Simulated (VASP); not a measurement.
Input of a VASP 6.6.1 run:

The input INCAR:

```
PREC     = Accurate       # precision mode
ENCUT    = 520            # plane-wave cutoff, eV
EDIFF    = 1E-8           # SCF threshold, eV
ISMEAR   = 1              # smearing method
SIGMA    = 0.1            # smearing width, eV
LREAL    = False          # projectors in reciprocal space
LASPH    = True           # aspherical terms in the spheres
NELM     = 100            # most SCF steps
ALGO     = Normal         # electronic algorithm
ISIF     = 2              # what is computed and relaxed
LWAVE    = False          # write WAVECAR
LCHARG   = False          # write CHGCAR
GGA      = PE             # functional
NBANDS   = 21             # bands
IBRION   = 8              # ionic algorithm
NSW      = 1              # ionic steps
```

KPOINTS

```
Automatic mesh
0
Gamma
  14 14 8
```

Contents of POSCAR:

```
Ru
1.0
    2.6967504341      0.0000000000      0.0000000000
   -1.3483752170      2.3354548445      0.0000000000
    0.0000000000      0.0000000000      4.2675791572
Ru
2
Direct
    0.3333333333      0.6666666667      0.2500000000
    0.6666666667      0.3333333333      0.7500000000
```

Potentials or basis: VASP PAW PBE potentials, release 64 (Ru_pv).

Command:

```bash
$ cat potpaw_PBE.64/Ru_pv/POTCAR > POTCAR
$ mpirun -np 1 vasp_std > vasp.out
```

Problem. What does it give for the highest phonon frequency at Γ?

Solution. 270 cm⁻¹.

Phonon frequencies in cm⁻¹ (negative: imaginary):
| q point | frequencies |
| --- | --- |
| (0.000, 0.000, 0.000) | 0 0 0 174 174 270 |

Caveat: the cell stands under pressure or tension, which shifts response properties.

Cost: the PBE phonon run behind this took 9.1 min of wall time on one MPI rank of Intel Xeon 6975P-C (Granite Rapids). The host was shared with other jobs.
